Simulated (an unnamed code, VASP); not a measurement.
One calculation of LiTiNF, two programs

The input INCAR:

```
SYSTEM = LiTiNF
PREC     = Accurate       ! precision mode
ENCUT    = 650            ! plane-wave cutoff, eV
EDIFF    = 1E-6           ! SCF threshold, eV
ISMEAR   = 1              ! smearing method
SIGMA    = 0.1            ! smearing width, eV
LREAL    = .False.        ! projectors in reciprocal space
LASPH    = .True.         ! aspherical terms in the spheres
NELM     = 120            ! most SCF steps
ALGO     = Normal         ! electronic algorithm
ISIF     = 2              ! what is computed and relaxed
LWAVE    = .False.        ! write WAVECAR
LCHARG   = .True.         ! write CHGCAR
LDIPOL   = .True.       
IDIPOL   = 3            
DIPOL    = 0.5 0.5 0.494
GGA      = PE             ! functional
LELF     = .True.         ! ELF
LVHAR    = .True.       
LVACPOTAV= .True.       
NBANDS   = 68             ! bands
GGA_COMPAT= .False.      
NELMDL   = -8
```

The input KPOINTS:

```
regular mesh
0
Gamma
  18 18 1
  0 0 0
```

File POSCAR:

```
LiTiNF
1.0
    2.8758975614      0.0000000000      0.0000000000
    0.0000000000      2.8758975614      0.0000000000
    0.0000000000      0.0000000000     26.9836935973
Li F Ti N
4 4 4 4
Direct
    0.0000000000      0.0000000000      0.2240668979
    0.5000000000      0.5000000000      0.2974037193
    0.0000000000      0.0000000000      0.3728869631
    0.5000000000      0.5000000000      0.4494208710
    0.5000000000      0.5000000000      0.2216055809
    0.0000000000      0.0000000000      0.2977064032
    0.5000000000      0.5000000000      0.3730555759
    0.0000000000      0.0000000000      0.4482093854
    0.0000000000      0.0000000000      0.5360857518
    0.5000000000      0.5000000000      0.6117101072
    0.0000000000      0.0000000000      0.6930898642
    0.5000000000      0.5000000000      0.7688678170
    0.5000000000      0.5000000000      0.5299925168
    0.0000000000      0.0000000000      0.6131535211
    0.5000000000      0.5000000000      0.6927492445
    0.0000000000      0.0000000000      0.7762660235
```

Input for the unnamed code:

```yaml
crystal:
  lattice:
    - [2.8758975614, 0.0, 0.0]
    - [0.0, 2.8758975614, 0.0]
    - [0.0, 0.0, 26.9836935973]
  atoms:
    - { symbol: Li, position: [0.0, 0.0, 0.2240668979] }
    - { symbol: F, position: [0.5, 0.5, 0.2216055809] }
    - { symbol: Li, position: [0.5, 0.5, 0.2974037193] }
    - { symbol: F, position: [0.0, 0.0, 0.2977064032] }
    - { symbol: Li, position: [0.0, 0.0, 0.3728869631] }
    - { symbol: F, position: [0.5, 0.5, 0.3730555759] }
    - { symbol: Li, position: [0.5, 0.5, 0.449420871] }
    - { symbol: F, position: [0.0, 0.0, 0.4482093854] }
    - { symbol: Ti, position: [0.0, 0.0, 0.5360857518] }
    - { symbol: "N", position: [0.5, 0.5, 0.5299925168] }
    - { symbol: Ti, position: [0.5, 0.5, 0.6117101072] }
    - { symbol: "N", position: [0.0, 0.0, 0.6131535211] }
    - { symbol: Ti, position: [0.0, 0.0, 0.6930898642] }
    - { symbol: "N", position: [0.5, 0.5, 0.6927492445] }
    - { symbol: Ti, position: [0.5, 0.5, 0.768867817] }
    - { symbol: "N", position: [0.0, 0.0, 0.7762660235] }
basis:
  ecutwfc: 420
kpoints:
  mp_grid: { grid: [18, 18, 1] }
hamiltonian:
  xc: pbe
  pseudopotentials: { kind: paw, paw: { folder: soft_1 } }
scf:
  occupations: { method: methfessel_paxton, width: 0.1 }
  n_extra_bands: 16
  max_iter: 160
output:
  forces: true
  eigenvalues: true
efield:
  axis: 3
  dipole_correction: true
```

Alike in both runs: task single point; functional PBE; k mesh 18 × 18 × 1; occupations methfessel-paxton of order 1, width 0.1 eV; no spin polarisation.

|  | VASP | unnamed code |
| --- | --- | --- |
| version | VASP 6.6.1 | unnamed code |
| potentials or method | VASP PAW PBE potentials, release 64 (Li_sv, F, Ti_sv, N), cutoff 650 eV | scalar-relativistic, plane waves, PAW |
| valence electrons in the cell | 108 | 108 |

```tsv
	VASP	unnamed code	unnamed code less VASP
gap on the k mesh at the Fermi level (eV)	none	none	-
rms of the force components (eV/Å)	0.021	0.019	-0.0017
```

A gap of «none» marks a metal or a gap that the smearing closes. The unnamed code's warnings: vacuum below fermi, vacuum density over bound.

Time and hardware:

|  | unnamed code | VASP |
| --- | --- | --- |
| wall time | 31 s | not given |
| run on | 4 threads | 1 core |
| processor | Arm Neoverse V2 | Intel Xeon 8259CL |
| launch command | `dft run input.yaml --threads 4 --pin off --max-ram 12288MiB --backend cpu --events-out ev --progress --plain --runs-dir out` | `mpirun -np 1 vasp_std > vasp.out` |

Each time is that of a single run on a shared host, so it is rough. A run may also have computed things that aren't shown. The unnamed code was a development build.
